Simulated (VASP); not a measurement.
Be: relaxation of cell and atoms with PBE

Crystal: Be.

```
Be
1.0
     0.00000    1.53739    1.53739
     1.53739    0.00000    1.53739
     1.53739    1.53739    0.00000
Be
1
Direct
  0.00000 0.00000 0.00000
```

This isn't the form of Be at room conditions, which is hcp.

| Property | Result |
| --- | --- |
| Program | VASP 6.6.1 |
| Task | relaxation of cell and atoms |
| Functional | PBE |
| Potentials or basis | VASP PAW PBE potentials, release 64 (Be) |
| Cutoff | 600 eV |
| k mesh | 21 × 21 × 21 |
| Occupations | fermi-dirac, width 0.08 eV |
| Spin | no spin polarisation |
| Target pressure | 11 GPa |
| Dipole correction | no |
| Further INCAR settings | ALGO = Normal; EDIFF = 1e-07; IBRION = 2; EDIFFG = -0.005; NSW = 32; ISIF = 3 |

| Item | Value |
| --- | --- |
| Relaxed volume | 7.28 Å³/atom |
| Relaxed cell | a = 2.175 Å, b = 2.175 Å, c = 2.175 Å, α = 60.00°, β = 60.00°, γ = 60.00° |
| Space group after relaxing (to 0.1 Å) | Fm-3m (No. 225) |
| Energy change on relaxing (the run minimises the enthalpy) | -0.7 meV/atom |
| Ionic steps | 2 |
| Pressure after relaxing | 11.0 GPa |
| Band gap on the k mesh | zero (bands 1 and 2 overlap by 0.53 eV) |

Step by step:
```
step  energy change (eV)  largest force (eV/Å)  pressure (GPa)  volume (Å³)
   1              0.0000                0.0000           11.22         7.27
   2             -0.0007                0.0000           10.99         7.28
```

Final structure:
```
CELL_PARAMETERS angstrom
0.00000 1.53814 1.53814
1.53814 0.00000 1.53814
1.53814 1.53814 0.00000
ATOMIC_POSITIONS crystal
Be 0.00000 0.00000 0.00000
```

Levels at points of the mesh, in eV from the Fermi level:
| k point | band 1 | band 2 | band 3 | band 4 | band 5 |
| --- | --- | --- | --- | --- | --- |
| (0.00, 0.00, 0.00) | -12.37 | 20.67 | 20.67 | 20.67 | 30.56 |

Wall time 20 s on 1 thread of Oxide Virtual Turin-like Processor (shared host), peak memory 0.09 GiB.

Caveat: the cell is relaxed towards a set pressure, so the run minimises the enthalpy, not the energy.
